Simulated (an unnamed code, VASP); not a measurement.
# One calculation of Rb, two programs

```xyz
3
Lattice="7.4735 0.0000 0.0000 -3.7367 6.4722 0.0000 0.0000 0.0000 4.4667" Properties=species:S:1:pos:R:3 pbc="T T T"
Rb    3.7367    6.4722    0.0000
Rb    0.0000    4.3148    2.2333
Rb    3.7367    2.1574    2.2333
```

Alike in both runs: task single point; functional LDA; k mesh 6 × 6 × 8; occupations fermi-dirac, width 0.1 eV; no spin polarisation.

```csv
,VASP,unnamed code
version,VASP 6.6.1,unnamed code
potentials or method,"VASP PAW LDA potentials, release 64 (Rb_sv), cutoff 520 eV","plane waves (420 eV) with PAW, scalar-relativistic"
valence electrons in the cell,27,27
```

|  | VASP | unnamed code | unnamed code less VASP |
| --- | --- | --- | --- |
| pressure (GPa) | 0.3 | 0.3 | 0.00 |

LDA's correlation is that of Perdew and Zunger in VASP and of Perdew and Wang (1992) in the unnamed code.
